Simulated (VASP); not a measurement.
Here is a VASP 6.6.1 calculation.

INCAR

```
PREC = Accurate
ENCUT = 400
EDIFF = 1E-6
ISMEAR = 0
SIGMA = 0.05
LREAL = False
LASPH = True
NELM = 120
ALGO = Normal
ISIF = 2
LWAVE = False
LCHARG = False
GGA = PE
NBANDS = 20
GGA_COMPAT = False
NELMDL = -8
```

File KPOINTS:

```
Automatic mesh
0
Gamma
  24 24 1
```

File POSCAR:

```
MoS2
1.0
    3.1710014900      0.0000000000      0.0000000000
   -1.5855007500      2.7461678500      0.0000000000
    0.0000000000      0.0000000000     16.0575000000
Mo S
1 2
Direct
    0.0000000000      0.0000000000      0.5000000000
    0.6666666700      0.3333333300      0.5952047300
    0.3333333300      0.6666666700      0.4047952700
```

Potentials or basis: VASP PAW PBE potentials, release 64 (Mo_sv, S).

Run with:

```console
$ cat potpaw_PBE.64/Mo_sv/POTCAR potpaw_PBE.64/S/POTCAR > POTCAR
$ mpirun -np 1 vasp_std > vasp.out
```

Problem. Estimate the band gap on the k mesh.

Solution. Zero (bands 13 and 14 overlap by 0.89 eV).

Problem. What does it give for the largest force?

Solution. 1.051 eV/Å.

Forces in eV/Å, atoms in the order of the input:
```
Mo   0.000  0.000  0.000
S    0.000  0.000  1.051
S    0.000  0.000 -1.051
```

Caveat: there is no dipole correction, which matters where the two faces differ.

Timing: the PBE single point behind this (3 atoms in its input) took 1.8 min of wall time on one MPI rank of Intel Xeon (Emerald Rapids). The host was shared with other jobs.
